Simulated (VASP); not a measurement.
InBCl4, 6 atoms in the cell. Symmetry: F-43m, No. 216, cubic system. Conventional cell: a = 8.165 Å, b = 8.165 Å, c = 8.165 Å, α = 90.00°, β = 90.00°, γ = 90.00°. Within 3.8 Å of Cl (site symmetry 3m) lie 6 Cl at 2.89 Å and 3 B at 3.38 Å and 3 In at 3.38 Å. B (site symmetry -43m) has 12 Cl at 3.38 Å and 4 In at 3.54 Å within 4.5 Å. Within 4.5 Å of In (site symmetry -43m) lie 12 Cl at 3.38 Å and 4 B at 3.54 Å. 

```yaml
Program: VASP 6.6.1
Task: single point
Functional: PBE
Potentials_or_basis: VASP PAW PBE potentials, release 64 (Cl, B, In_d)
Cutoff: 500 eV
k_mesh: 4 × 4 × 4
Occupations: methfessel-paxton, width 0.055 eV
Spin: no spin polarisation
Dipole_correction: no
Further_INCAR_settings: ALGO = Normal; EDIFF = 1e-06; NBANDS = 31
```

Potentials or basis: VASP PAW PBE potentials, release 64 (Cl, B, In_d).

The run is started by

```sh
$ cat potpaw_PBE.64/Cl/POTCAR potpaw_PBE.64/B/POTCAR potpaw_PBE.64/In_d/POTCAR > POTCAR
$ mpirun -np 1 vasp_std > vasp.out
```

Hardware: 1 thread of Intel(R) Xeon(R) Processor (Emerald Rapids), with other jobs on the host.

**Question.** How long does it take, and how much memory?

**Answer.** Run time: 57 s on 1 thread of Intel(R) Xeon(R) Processor (Emerald Rapids), with other jobs on the host, peak memory 0.26 GiB. Counts: scf iterations 16, k points 8.
